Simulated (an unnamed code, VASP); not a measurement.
**Two plane-wave programs on HfZr2Si2**

INCAR

```
SYSTEM = HfZr2Si2
ALGO     = Normal         ! electronic algorithm
EDIFF    = 1E-7           ! SCF threshold, eV
EDIFFG   = -0.04          ! ionic threshold
ENCUT    = 600            ! plane-wave cutoff, eV
GGA      = PE             ! functional
IBRION   = 2              ! ionic algorithm
ISIF     = 3              ! what is computed and relaxed
ISMEAR   = 0              ! smearing method
LASPH    = .TRUE.         ! aspherical terms in the spheres
LCHARG   = .FALSE.        ! write CHGCAR
LREAL    = .FALSE.        ! projectors in reciprocal space
LWAVE    = .FALSE.        ! write WAVECAR
NELM     = 60             ! most SCF steps
NSW      = 90             ! ionic steps
PREC     = Accurate       ! precision mode
SIGMA    = 0.1            ! smearing width, eV
```

The input KPOINTS:

```
k-points
0
G
  6 6 4
  0 0 0
```

The input POSCAR:

```
HfZr2Si2
1.0
    3.9839163000      0.0000000000      0.0000000000
   -1.9919581500      3.4501727200      0.0000000000
    0.0000000000      0.0000000000      6.4296451800
Zr Hf Si
2 1 2
Direct
    0.3333333300      0.6666666700      0.7763208200
    0.6666666700      0.3333333300      0.2236791800
    0.0000000000      0.0000000000      0.5000000000
    0.0000000000      0.0000000000      0.8611891300
    0.0000000000      0.0000000000      0.1388108700
```

Input for the unnamed code:

```yaml
crystal:
  lattice:
    - [3.9839163, 0.0, 0.0]
    - [-1.99195815, 3.45017272, 0.0]
    - [0.0, 0.0, 6.42964518]
  atoms:
    - { symbol: Zr, position: [0.33333333, 0.66666667, 0.77632082] }
    - { symbol: Zr, position: [0.66666667, 0.33333333, 0.22367918] }
    - { symbol: Hf, position: [0.0, 0.0, 0.5] }
    - { symbol: Si, position: [0.0, 0.0, 0.86118913] }
    - { symbol: Si, position: [0.0, 0.0, 0.13881087] }
basis:
  ecutwfc: 420
kpoints:
  mp_grid: { grid: [6, 6, 4] }
hamiltonian:
  xc: pbe
scf:
  occupations: { method: gaussian, width: 0.1 }
  lower_state_search: "off"
output:
  forces: true
  stress: true
  eigenvalues: true
relax:
  adjacent_minimum: "off"
  f_tol: 0.04
  max_steps: 70
  cell: { stress_tol: 0.4 }
```

Alike in both runs: task relaxation of cell and atoms; functional PBE; k mesh 6 × 6 × 4; occupations gaussian, width 0.1 eV; no spin polarisation.

```csv
,VASP,unnamed code
version,VASP 6.6.1,unnamed code
potentials or method,"VASP PAW PBE potentials, release 64 (Zr_sv, Hf_pv, Si), cutoff 600 eV","scalar-relativistic, plane waves, PAW"
valence electrons in the cell,42,58
```

The unnamed code gave:

* gap on the k mesh at the Fermi level, each at its own relaxed structure (eV): none
* relaxed volume (Å³/atom): 25.42
* relaxed length of the cell vector where the two differ most in proportion (Å): 4.422

Which values does VASP return?

gap on the k mesh at the Fermi level, each at its own relaxed structure (eV): none; relaxed volume (Å³/atom): 25.37; relaxed length of the cell vector where the two differ most in proportion (Å): 4.416.

A gap of «none» marks a metal or a gap that the smearing closes. VASP's potentials hold 42 valence electrons a cell and the unnamed code's 58, so a difference there can come from the potentials and not from the codes.

Spin-orbit coupling is off throughout. Noted on VASP's run: the volume moved by over 15 %.

Time and hardware:

|  | unnamed code | VASP |
| --- | --- | --- |
| wall time | 122 s | not given |
| run on | 1 thread | 1 core |
| processor | Intel Xeon at 2.5 GHz (Skylake/Cascade Lake) | Intel Xeon 6975P-C (Granite Rapids) |
| launch command | `dft run input.yaml --threads 1 --pin off --max-ram 2560MiB --backend cpu --events-out ev --progress --plain --runs-dir out` | `mpirun -np 1 vasp_std > vasp.out` |

Each time is that of a single run on a host shared with other jobs, which can slow it. The unnamed code's time covers its whole relaxation, of 10 steps. The unnamed code was a development build. These times show the scale of the cost.
